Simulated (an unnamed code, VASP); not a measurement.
# Two plane-wave programs on In3GaN2

INCAR

```
PREC     = Accurate       # precision mode
ENCUT    = 1330           # plane-wave cutoff, eV
EDIFF    = 1E-6           # SCF threshold, eV
ISMEAR   = 0              # smearing method
SIGMA    = 0.1            # smearing width, eV
LREAL    = F              # projectors in reciprocal space
LASPH    = T              # aspherical terms in the spheres
NELM     = 120            # most SCF steps
ALGO     = Normal         # electronic algorithm
ISIF     = 2              # what is computed and relaxed
LWAVE    = F              # write WAVECAR
LCHARG   = F              # write CHGCAR
GGA      = PE             # functional
NBANDS   = 40             # bands
GGA_COMPAT= F
```

File KPOINTS:

```
Automatic mesh
0
Gamma
  4 4 4
```

POSCAR

```
In3GaN2
1.0
    4.6748468600      0.0000000000      0.0000000000
    0.0000000000      4.6748468600      0.0000000000
    0.0000000000      0.0000000000      6.1031761600
In Ga N
3 1 2
Direct
    0.0000000000      0.5000000000      0.5000000000
    0.5000000000      0.0000000000      0.5000000000
    0.5000000000      0.5000000000      0.5000000000
    0.5000000000      0.5000000000      0.0000000000
    0.5000000000      0.5000000000      0.7625267700
    0.5000000000      0.5000000000      0.2374732300
```

Input for the unnamed code:

```yaml
crystal:
  lattice:
    - [4.67484686, 0.0, 0.0]
    - [0.0, 4.67484686, 0.0]
    - [0.0, 0.0, 6.10317616]
  atoms:
    - { symbol: In, position: [0.0, 0.5, 0.5] }
    - { symbol: In, position: [0.5, 0.0, 0.5] }
    - { symbol: In, position: [0.5, 0.5, 0.5] }
    - { symbol: Ga, position: [0.5, 0.5, 0.0] }
    - { symbol: "N", position: [0.5, 0.5, 0.76252677] }
    - { symbol: "N", position: [0.5, 0.5, 0.23747323] }
basis:
  ecutwfc: 420
kpoints:
  mp_grid: { grid: [4, 4, 4] }
hamiltonian:
  xc: pbe
scf:
  occupations: { method: gaussian, width: 0.1 }
  lower_state_search: "off"
output:
  forces: true
  stress: true
  eigenvalues: true
```

Alike in both runs: task single point; functional PBE; k mesh 4 × 4 × 4; occupations gaussian, width 0.1 eV; no spin polarisation.

```csv
,VASP,unnamed code
version,VASP 6.6.1,unnamed code
potentials or method,"VASP PAW PBE potentials, release 64 (In_d, Ga_d, N_h)","scalar-relativistic, plane waves, PAW"
plane-wave cutoff (eV),1330,420
valence electrons in the cell,62,62
```

```tsv
	VASP	unnamed code	unnamed code less VASP
gap on the k mesh at the Fermi level (eV)	none	none	-
rms of the force components (eV/Å)	0.777	0.944	+0.1668
```

Atom by atom the forces differ by 0.167 eV/Å (rms over components). A gap of «none» marks a metal or a gap that the smearing closes.

Time and hardware:

- unnamed code: 6.8 s of wall time on 1 thread of an Arm Neoverse V1, started by `dft run input.yaml --threads 1 --pin off --max-ram 2560MiB --backend cpu --events-out ev --progress --plain --runs-dir out`.

Each time is that of a single run on a host shared with other jobs, which can slow it. A time includes anything else that the run computed. The unnamed code was a development build. These times show the scale of the cost.
